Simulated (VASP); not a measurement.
# Sn2Te3O (I4/mmm) in VASP: notebook, part 2 of 2

VASP 6.6.1.

## (3) Single point, PBE

This run uses another cell than the first one, of 33.86 Å³/atom.

INCAR reads:

```
PREC     = Accurate       # precision mode
ENCUT    = 600            # plane-wave cutoff, eV
EDIFF    = 1E-6           # SCF threshold, eV
ISMEAR   = 0              # smearing method
SIGMA    = 0.1            # smearing width, eV
LREAL    = False          # projectors in reciprocal space
LASPH    = True           # aspherical terms in the spheres
NELM     = 120            # most SCF steps
ALGO     = Normal         # electronic algorithm
ISIF     = 2              # what is computed and relaxed
LWAVE    = False          # write WAVECAR
LCHARG   = True           # write CHGCAR
GGA      = PE             # functional
LELF     = True           # ELF
LVHAR    = True         
NBANDS   = 35             # bands
GGA_COMPAT= False
```

KPOINTS reads:

```
regular mesh
0
Gamma
  4 4 4
```

POSCAR reads:

```
Sn2Te3O
1.0
   -2.9665384700      2.9665384700      5.7719109000
    2.9665384700     -2.9665384700      5.7719109000
    2.9665384700      2.9665384700     -5.7719109000
Sn Te O
2 3 1
Direct
    0.7500000000      0.2500000000      0.5000000000
    0.2500000000      0.7500000000      0.5000000000
    0.6657489800      0.6657489800      0.0000000000
    0.3342510200      0.3342510200      0.0000000000
    0.0000000000      0.0000000000      0.0000000000
    0.5000000000      0.5000000000      0.0000000000
```

Potentials or basis: VASP PAW PBE potentials, release 64 (Sn_d, Te, O).

Run with:

```sh
cat potpaw_PBE.64/Sn_d/POTCAR potpaw_PBE.64/Te/POTCAR potpaw_PBE.64/O/POTCAR > POTCAR
mpirun -np 1 vasp_std > vasp.out
```

OUTCAR:

```text
PREC = Accurate
   ENCUT = 600
   EDIFF = 1E-6
   ISMEAR = 0
   LREAL = False
   LASPH = True
   NELM = 120
   ISIF = 2
   GGA = PE

 ion  position               nearest neighbor table
   1  0.750  0.250  0.500-   3 3.12   3 3.12   4 3.12   4 3.12
   2  0.250  0.750  0.500-   3 3.12   3 3.12   4 3.12   4 3.12
   3  0.666  0.666  0.000-   6 1.91   1 3.12   2 3.12   1 3.12   2 3.12
   4  0.334  0.334  0.000-   6 1.91   2 3.12   1 3.12   2 3.12   1 3.12
   5  0.000  0.000  0.000-
   6  0.500  0.500  0.000-   4 1.91   3 1.91

  LATTYP: Found a body centered tetragonal cell.
 ALAT       =     5.9330769400
 C/A-ratio  =     1.9456720209

  Lattice vectors:

 A1 = (  -2.9665384700,   2.9665384700,   5.7719109000)
 A2 = (   2.9665384700,  -2.9665384700,   5.7719109000)
 A3 = (   2.9665384700,   2.9665384700,  -5.7719109000)

Analysis of symmetry for initial positions (statically):
=====================================================================
 Subroutine PRICEL returns:
 Original cell was already a primitive cell.

 Routine SETGRP: Setting up the symmetry group for a
 body centered tetragonal supercell.

 Subroutine GETGRP returns: Found 16 space group operations
 (whereof 16 operations were pure point group operations)
 out of a pool of 16 trial point group operations.

The static configuration has the point symmetry D_4h.

Analysis of symmetry for dynamics (positions and initial velocities):
=====================================================================
 Subroutine PRICEL returns:
 Original cell was already a primitive cell.

 Routine SETGRP: Setting up the symmetry group for a
 body centered tetragonal supercell.

 Subroutine GETGRP returns: Found 16 space group operations
 (whereof 16 operations were pure point group operations)
[... 117 lines left out ...]
     AMIX     =   0.40;   BMIX     =  1.00
     AMIX_MAG =   1.60;   BMIX_MAG =  1.00
  volume/ion in A,a.u.               =      33.86       228.52
  Fermi-wavevector in a.u.,A,eV,Ry     =   1.039400  1.964181 14.699089  1.080353
  Thomas-Fermi vector in A             =   2.173929
   LORBIT       =      0    0 simple, 1 ext, 2 COOP (PROOUT), +10 PAW based schemes
   GGA     = PE    functional components
   LHFCALC =     F    Hartree Fock is set to
   AEXX    =    0.0000 exact exchange contribution
   IVDW    =     0    specifies the selected vdW correction
   LEPSILON=     F    determine dielectric tensor
   LRPA    =     F    only Hartree local field effects (RPA)
 non-spin polarized calculation
 Gauss-broadening in eV      SIGMA  =   0.10
  energy-cutoff  :      600.00
  volume of cell :      203.18
 maximum number of plane-waves:      6801
 NGX is ok and might be reduce to    60

 number of electron      51.9999995 magnetization

 Free energy of the ion-electron system (eV)
  ---------------------------------------------------
  ext. energy  EPLUGINS =         0.00000000
  ---------------------------------------------------
  free energy    TOTEN  =       -21.64746704 eV

  energy without entropy =      -21.63756598  energy(sigma->0) =      -21.64251651

 E-fermi :   4.4517     XC(G=0):  -8.5282

 val. band max:        4.3516436665   @ k =   0.5000   0.5000   0.0000
 cond. band min:       4.4712775622   @ k =   0.5000   0.5000   0.2500
 fundamental gap:      0.1196338957
 Fermi energy:         4.4517106422

 k-point     1 :       0.0000    0.0000    0.0000
  band No.  band energies     occupation
      1     -17.5021      2.00000
      2     -17.4899      2.00000
      3     -17.4823      2.00000
      4     -17.4823      2.00000
      5     -17.4780      2.00000
      6     -17.4780      2.00000
[... 483 lines left out ...]
     34       8.9752      0.00000
     35       8.9752      0.00000

------------------------ aborting loop because EDIFF is reached ----------------------------------------

  FORCE on cell =-STRESS in cart. coord.  units (eV):
  Direction    XX          YY          ZZ          XY          YZ          ZX
  --------------------------------------------------------------------------------------
  -------------------------------------------------------------------------------------
  Total        0.0385407      0.0385407     -0.6613927      0.0000000      0.0000000     -0.0000000
  in kB        0.3039141      0.3039141     -5.2154330      0.0000000      0.0000000     -0.0000000
  external PRESSURE =      -1.5358683 kB  Pullay stress =       0.0000000 kB

 VOLUME and BASIS-vectors are now :
 -----------------------------------------------------------------------------
  energy-cutoff  :      600.00
  volume of cell :      203.18
      direct lattice vectors                 reciprocal lattice vectors
    -2.966538470  2.966538470  5.771910900     0.000000000  0.168546609  0.086626424
     2.966538470 -2.966538470  5.771910900     0.168546609  0.000000000  0.086626424
     2.966538470  2.966538470 -5.771910900     0.168546609  0.168546609  0.000000000

 POSITION                                       TOTAL-FORCE (eV/Angst)
 -----------------------------------------------------------------------------------
     -0.00000      2.96654      2.88596        -0.000000     -0.000000      0.000000
      2.96654     -0.00000      2.88596        -0.000000     -0.000000      0.000000
      0.00000      0.00000      7.68529         0.000000      0.000000      1.568699
      0.00000      0.00000      3.85853         0.000000      0.000000     -1.568699
      0.00000      0.00000      0.00000        -0.000000     -0.000000      0.000000
      0.00000      0.00000      5.77191        -0.000000     -0.000000      0.000000
 -----------------------------------------------------------------------------------
    total drift:                               -0.000000     -0.000000      0.000000

  FREE ENERGIE OF THE ION-ELECTRON SYSTEM (eV)
  ---------------------------------------------------
  free  energy   TOTEN  =       -21.6474670400 eV

  energy  without entropy=      -21.6375659812  energy(sigma->0) =      -21.64251651
```

It took 3.1 min on 1 thread of Intel Xeon Platinum 8259CL at 2.50GHz (Skylake/Cascade Lake), shared host; peak memory 0.55 GiB.

Results:

```yaml
Free_energy: -21.6475 eV
Pressure: -0.2 GPa
Largest_force: 1.569 eV/Å
Band_gap_on_the_k_mesh: zero (bands 26 and 27 overlap by 0.90 eV)
```

Forces on the atoms (eV/Å):
```
Sn   0.000  0.000  0.000
Sn   0.000  0.000  0.000
Te   0.000  0.000  1.569
Te   0.000  0.000 -1.569
Te   0.000  0.000  0.000
O    0.000  0.000  0.000
```

Stress tensor (GPa, compression positive):
```
 0.03  0.00  0.00
 0.00  0.03  0.00
 0.00  0.00 -0.52
```

Caveat: spin-orbit coupling is left out, which moves the levels of the heavy elements; forces of over 1 eV/Å act on the atoms, so gaps and moduli don't describe the material at rest.

## (4) Relaxation of cell and atoms, PBE

This run uses another cell than the first one, of 33.86 Å³/atom.

INCAR reads:

```
SYSTEM = Sn2Te3O
PREC = Accurate ; ENCUT = 600
EDIFF = 1E-7 ; ISMEAR = 0
SIGMA = 0.1 ; LREAL = .FALSE.
LASPH = .TRUE. ; NELM = 120
ALGO = Normal ; ISIF = 3
LWAVE = .FALSE. ; LCHARG = .FALSE.
GGA = PE ; IBRION = 2
NSW = 90 ; EDIFFG = -0.04
GGA_COMPAT = .FALSE. ; NELMIN = 4
```

KPOINTS reads:

```
Automatic mesh
0
G
  4 4 4
  0 0 0
```

POSCAR is that of step 3.

Potentials or basis: VASP PAW PBE potentials, release 64 (Sn_d, Te, O).

Run with:

```sh
cat potpaw_PBE.64/Sn_d/POTCAR potpaw_PBE.64/Te/POTCAR potpaw_PBE.64/O/POTCAR > POTCAR
mpirun -np 1 vasp_std > vasp.out
```

OUTCAR:

```text
SYSTEM = Sn2Te3O
   PREC = Accurate
   ENCUT = 600
   EDIFF = 1E-7
   ISMEAR = 0
   LREAL = .FALSE.
   LASPH = .TRUE.
   NELM = 120
   ISIF = 3
   GGA = PE
   IBRION = 2
   NSW = 90
   EDIFFG = -0.04
   NELMIN = 4

 ion  position               nearest neighbor table
   1  0.750  0.250  0.500-   3 3.12   3 3.12   4 3.12   4 3.12
   2  0.250  0.750  0.500-   3 3.12   3 3.12   4 3.12   4 3.12
   3  0.666  0.666  0.000-   6 1.91   1 3.12   2 3.12   1 3.12   2 3.12
   4  0.334  0.334  0.000-   6 1.91   2 3.12   1 3.12   2 3.12   1 3.12
   5  0.000  0.000  0.000-
   6  0.500  0.500  0.000-   4 1.91   3 1.91

  LATTYP: Found a body centered tetragonal cell.
 ALAT       =     5.9330769400
 C/A-ratio  =     1.9456720209

  Lattice vectors:

 A1 = (  -2.9665384700,   2.9665384700,   5.7719109000)
 A2 = (   2.9665384700,  -2.9665384700,   5.7719109000)
 A3 = (   2.9665384700,   2.9665384700,  -5.7719109000)

Analysis of symmetry for initial positions (statically):
=====================================================================
 Subroutine PRICEL returns:
 Original cell was already a primitive cell.

 Routine SETGRP: Setting up the symmetry group for a
 body centered tetragonal supercell.

 Subroutine GETGRP returns: Found 16 space group operations
 (whereof 16 operations were pure point group operations)
 out of a pool of 16 trial point group operations.

The static configuration has the point symmetry D_4h.

Analysis of symmetry for dynamics (positions and initial velocities):
=====================================================================
 Subroutine PRICEL returns:
 Original cell was already a primitive cell.

 Routine SETGRP: Setting up the symmetry group for a
 body centered tetragonal supercell.

 Subroutine GETGRP returns: Found 16 space group operations
 (whereof 16 operations were pure point group operations)
 out of a pool of 16 trial point group operations.

The dynamic configuration has the point symmetry D_4h.

 Subroutine INISYM returns: Found 16 space group operations
[... 127 lines left out ...]
  energy-cutoff  :      600.00
  volume of cell :      203.18
 maximum number of plane-waves:      6801
 NGX is ok and might be reduce to    60

--------------------------------------- Ionic step        1  -------------------------------------------

 number of electron      51.9999995 magnetization

 Free energy of the ion-electron system (eV)
  ---------------------------------------------------
  ext. energy  EPLUGINS =         0.00000000
  ---------------------------------------------------
  free energy    TOTEN  =       -21.64746765 eV

  energy without entropy =      -21.63757043  energy(sigma->0) =      -21.64251904

------------------------ aborting loop because EDIFF is reached ----------------------------------------

  FORCE on cell =-STRESS in cart. coord.  units (eV):
  Direction    XX          YY          ZZ          XY          YZ          ZX
  --------------------------------------------------------------------------------------
  -------------------------------------------------------------------------------------
  Total        0.0354827      0.0354827     -0.6801396      0.0000000     -0.0000000      0.0000000
  in kB        0.2798002      0.2798002     -5.3632623      0.0000000     -0.0000000      0.0000000
  external PRESSURE =      -1.6012206 kB  Pullay stress =       0.0000000 kB
[... 101 lines left out ...]
  FREE ENERGIE OF THE ION-ELECTRON SYSTEM (eV)
  ---------------------------------------------------
  free  energy   TOTEN  =       -21.8240186900 eV

  energy  without entropy=      -21.8175265925  energy(sigma->0) =      -21.82077264

 E-fermi :   5.2623     XC(G=0):  -8.8670

 val. band max:        5.1150953748   @ k =   0.0000   0.0000   0.0000
 cond. band min:       5.2774180625   @ k =   0.5000   0.5000   0.2500
 fundamental gap:      0.1623226877
 Fermi energy:         5.2623174457

 k-point     1 :       0.0000    0.0000    0.0000
  band No.  band energies     occupation
      1     -16.7364      2.00000
      2     -16.7228      2.00000
      3     -16.7066      2.00000
      4     -16.7066      2.00000
      5     -16.7029      2.00000
      6     -16.7029      2.00000
[... 431 lines left out ...]
     30       8.4205      0.00000
     31       8.4205      0.00000

[... ionic steps 4 to 9 ...]

--------------------------------------- Ionic step       10  -------------------------------------------

 number of electron      51.9999998 magnetization

------------------------ aborting loop because EDIFF is reached ----------------------------------------
[... 75 lines left out ...]
--------------------------------------- Ionic step       12  -------------------------------------------

 number of electron      51.9999997 magnetization

 Free energy of the ion-electron system (eV)
  ---------------------------------------------------
  ext. energy  EPLUGINS =         0.00000000
  ---------------------------------------------------
  free energy    TOTEN  =       -22.30447736 eV

  energy without entropy =      -22.29616675  energy(sigma->0) =      -22.30032206

 E-fermi :   5.0155     XC(G=0):  -8.7457

 val. band max:        4.9087200182   @ k =   0.5000   0.5000   0.0000
 cond. band min:       5.0728715318   @ k =   0.5000   0.5000   0.2500
 fundamental gap:      0.1641515135
 Fermi energy:         5.0154798292

 k-point     1 :       0.0000    0.0000    0.0000
  band No.  band energies     occupation
      1     -17.0207      2.00000
      2     -17.0094      2.00000
      3     -16.9927      2.00000
      4     -16.9927      2.00000
      5     -16.9896      2.00000
      6     -16.9896      2.00000
[... 464 lines left out ...]
  FREE ENERGIE OF THE ION-ELECTRON SYSTEM (eV)
  ---------------------------------------------------
  free  energy   TOTEN  =       -22.3044773647 eV

  energy  without entropy=      -22.2961667482  energy(sigma->0) =      -22.30032206

 reached required accuracy - stopping structural energy minimisation
```

OSZICAR:

```text
N       E                     dE             d eps       ncg     rms          rms(c)
DAV:   1     0.492582870915E+03    0.49258E+03   -0.25105E+04   827   0.195E+03
DAV:   2     0.492951947450E+02   -0.44329E+03   -0.43416E+03   851   0.484E+02
DAV:   3    -0.198633910005E+02   -0.69159E+02   -0.67485E+02  1031   0.169E+02
DAV:   4    -0.237815557799E+02   -0.39182E+01   -0.38975E+01   918   0.427E+01
[... 171 lines left out ...]
DAV:   7    -0.223044835707E+02    0.41199E-04   -0.32285E-05   989   0.444E-02    0.317E-02
DAV:   8    -0.223044768003E+02    0.67703E-05   -0.94712E-06  1016   0.199E-02    0.997E-03
DAV:   9    -0.223044773847E+02   -0.58437E-06   -0.27996E-06   842   0.911E-03    0.367E-03
DAV:  10    -0.223044773998E+02   -0.15069E-07   -0.12673E-06   885   0.556E-03    0.163E-03
DAV:  11    -0.223044773647E+02    0.35040E-07   -0.23420E-07   582   0.295E-03
  12 F= -.22304477E+02 E0= -.22300322E+02  d E =-.324467E-02
```

It took 33 min on 1 thread of Intel Xeon Platinum 8259CL at 2.50GHz (Skylake/Cascade Lake), shared host; peak memory 0.61 GiB.

What came out:

- Free energy: -22.3045 eV
- Relaxed volume: 32.05 Å³/atom
- Relaxed cell: a = 6.709 Å, b = 6.709 Å, c = 6.709 Å, α = 125.65°, β = 125.65°, γ = 80.46°
- Space group after relaxing (to 0.1 Å): I4/mmm (No. 139)
- Energy gained by relaxing: 109.5 meV/atom
- Ionic steps: 12
- Pressure after relaxing: 0.0 GPa
- Largest force after relaxing: 0.011 eV/Å
- Band gap on the k mesh: zero (bands 26 and 27 overlap by 0.98 eV)

Forces on the atoms (eV/Å):
```
Sn   0.000  0.000  0.000
Sn   0.000  0.000  0.000
Te   0.000  0.000 -0.011
Te   0.000  0.000  0.011
Te   0.000  0.000  0.000
O    0.000  0.000  0.000
```

The path:
```tsv
step	energy change (eV)	largest force (eV/Å)	pressure (GPa)	volume (Å³)
1	0.0000	1.5685	-0.16	203.18
2	-0.1543	0.3272	-1.20	202.18
3	-0.1766	0.3729	-1.66	201.47
4	-0.2590	0.3688	-1.42	199.31
5	-0.4747	0.3397	-0.48	192.76
6	-0.5106	0.6244	2.76	179.34
7	-0.5895	0.2704	0.74	186.83
8	-0.5982	0.3149	1.23	184.73
9	-0.6327	0.1440	0.89	187.05
10	-0.6537	0.1234	0.47	190.53
11	-0.6538	0.1378	0.45	190.70
12	-0.6570	0.0110	0.02	192.33
```

Final structure:
```
CELL_PARAMETERS angstrom
-3.06392 3.06392 5.12184
3.06392 -3.06392 5.12184
3.06392 3.06392 -5.12184
ATOMIC_POSITIONS crystal
Sn 0.75000 0.25000 0.50000
Sn 0.25000 0.75000 0.50000
Te 0.69354 0.69354 0.00000
Te 0.30646 0.30646 0.00000
Te 0.00000 0.00000 0.00000
O 0.50000 0.50000 0.00000
```

Caveat: spin-orbit coupling is left out, which moves the levels of the heavy elements.

## (5) Single point, PBE

This run uses another cell than the first one, of 32.26 Å³/atom.

INCAR reads:

```
SYSTEM = Sn2Te3O
PREC = Accurate ; ENCUT = 600
EDIFF = 1E-6 ; ISMEAR = 0
SIGMA = 0.1 ; LREAL = .False.
LASPH = .True. ; NELM = 120
ALGO = Normal ; ISIF = 2
LWAVE = .False. ; LCHARG = .False.
GGA = PE ; NBANDS = 35
GGA_COMPAT = .False.
```

KPOINTS reads:

```
regular mesh
0
Gamma
  10 10 10
  0 0 0
```

POSCAR reads:

```
Sn2Te3O
1.0
   -3.0808634145      3.0808634145      5.0978318348
    3.0808634145     -3.0808634145      5.0978318348
    3.0808634145      3.0808634145     -5.0978318348
Sn Te O
2 3 1
Direct
    0.7500000000      0.2500000000      0.5000000000
    0.2500000000      0.7500000000      0.5000000000
    0.6945478150      0.6945478150      0.0000000000
    0.3054521850      0.3054521850      0.0000000000
    0.0000000000      0.0000000000      0.0000000000
    0.5000000000      0.5000000000      0.0000000000
```

Run with:

```sh
cat potpaw_PBE.64/Sn_d/POTCAR potpaw_PBE.64/Te/POTCAR potpaw_PBE.64/O/POTCAR > POTCAR
mpirun -np 1 vasp_std > vasp.out
```

Wall time 25 min (1 thread of Intel Xeon Platinum 8259CL at 2.50GHz (Skylake/Cascade Lake), shared host); peak memory 0.94 GiB.

Results (log left out):

```
Free energy            : -22.3150 eV
Pressure               : -0.1 GPa
Largest force          : 0.017 eV/Å
Band gap on the k mesh : zero (bands 26 and 27 overlap by 1.06 eV)
```

Forces in eV/Å, atoms in the order of the input:
```
Sn   0.000  0.000  0.000
Sn   0.000  0.000  0.000
Te   0.000  0.000 -0.017
Te   0.000  0.000  0.017
Te   0.000  0.000  0.000
O    0.000  0.000  0.000
```

Stress tensor (GPa, compression positive):
```
-0.01  0.00  0.00
 0.00 -0.01  0.00
 0.00  0.00 -0.12
```

Levels at points of the mesh, in eV from the Fermi level:
| k point | band 22 | band 23 | band 24 | band 25 | band 26 | band 27 | band 28 | band 29 | band 30 | band 31 |
| --- | --- | --- | --- | --- | --- | --- | --- | --- | --- | --- |
| (0.00, 0.00, 0.00) | -2.14 | -2.14 | -1.93 | -0.69 | -0.69 | -0.11 | 0.27 | 1.89 | 3.09 | 4.29 |
| (0.50, 0.00, 0.00) | -2.16 | -1.51 | -1.36 | -1.02 | -0.47 | 0.16 | 1.37 | 1.67 | 2.00 | 3.04 |
| (0.50, 0.50, 0.00) | -1.25 | -0.90 | -0.66 | -0.13 | 0.04 | 0.49 | 0.60 | 0.77 | 0.78 | 0.83 |
| (0.50, 0.50, 0.50) | -2.50 | -2.50 | -1.19 | -1.02 | -0.64 | -0.64 | 1.12 | 1.77 | 3.23 | 3.23 |

Caveat: spin-orbit coupling is left out, which moves the levels of the heavy elements.

## (6) Summary

```tsv
task	cell	k mesh	gap on the mesh (eV)	pressure (GPa)	largest force (eV/Å)
single point	a = 6.716 Å, angles 125.7, 125.7, 80.3°, 6 atoms, atomic positions A	4 × 4 × 4	none	-0.1	0.06
single point	a = 7.136 Å, angles 130.9, 130.9, 72.0°, 6 atoms, atomic positions B	4 × 4 × 4	none	-0.2	1.57
relaxation of cell and atoms	relaxed from a = 7.136 Å, angles 130.9, 130.9, 72.0°, 6 atoms, atomic positions B	4 × 4 × 4	none	0.0	0.01
single point	a = 6.706 Å, angles 125.3, 125.3, 81.0°, 6 atoms, atomic positions C	10 × 10 × 10	none	-0.1	0.02
```

Alike in all rows: level PBE; potentials or basis VASP PAW PBE potentials, release 64 (Sn_d, Te, O); no spin polarisation; cutoff (eV) 600; smearing gaussian 0.1 eV.

Caveats: spin-orbit coupling is left out, which moves the levels of the heavy elements; forces of over 1 eV/Å act on the atoms, so gaps and moduli don't describe the material at rest (at least some runs).

Absolute energies hang on the potentials; compare differences alone.

The gap in the log of VASP goes by the Fermi energy; the results here count the filled bands.